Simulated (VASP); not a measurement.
Set up this calculation in VASP 6.6.1, as the native input.

| Quantity | Value |
| --- | --- |
| Task | single point |
| Functional | LDA |
| Potentials or basis | VASP PAW LDA potentials, release 64 (Ba_sv, Zr_sv, O) |
| Cutoff | 600 eV |
| k mesh | 4 × 4 × 4 |
| Occupations | gaussian, width 0.01 eV |
| Spin | no spin polarisation |
| Dipole correction | no |
| Further INCAR settings | ALGO = Normal; EDIFF = 1e-06; NBANDS = 28 |

The structure of BaZrO3 lies in POSCAR:

```
BaZrO3
1.0
    4.1888363322      0.0000000000      0.0000000000
    0.0000000000      4.1888363322      0.0000000000
    0.0000000000      0.0000000000      4.1277747102
Ba Zr O
1 1 3
Direct
    0.0000000000      0.0000000000      0.0000000000
    0.5000000000      0.5000000000      0.5000000000
    0.0000000000      0.5000000000      0.5000000000
    0.5000000000      0.0000000000      0.5000000000
    0.5000000000      0.5000000000      0.0000000000
```

This cell differs from its parent crystal: in-plane strain +0.01, then relaxed in part.

One way to write it, as run:

INCAR

```
SYSTEM = BaZrO3
ALGO = Normal
EDIFF = 1E-6
ENCUT = 600
GGA_COMPAT = .False.
ISIF = 2
ISMEAR = 0
LASPH = .True.
LCHARG = .True.
LELF = .True.
LREAL = .False.
LVHAR = .True.
LWAVE = .False.
NBANDS = 28
NELM = 120
PREC = Accurate
SIGMA = 0.01
```

KPOINTS

```
k-points
0
Gamma
  4 4 4
  0 0 0
```

Potentials or basis: VASP PAW LDA potentials, release 64 (Ba_sv, Zr_sv, O).

Run with:

```console
$ cat potpaw_LDA.64/Ba_sv/POTCAR potpaw_LDA.64/Zr_sv/POTCAR potpaw_LDA.64/O/POTCAR > POTCAR
$ mpirun -np 1 vasp_std > vasp.out
```

Results of the run:

| Quantity | Value |
| --- | --- |
| Pressure | -1.2 GPa |
| Band gap on the k mesh | 3.04 eV (least direct gap 3.23 eV) |

Caveat: the cell differs from its parent crystal (in-plane strain +0.01, then relaxed in part); spin-orbit coupling is left out, which moves the levels of the heavy elements.

Wall time 37 s on 1 thread of Intel Xeon 8481C, on a shared host, peak memory 0.2 GiB.
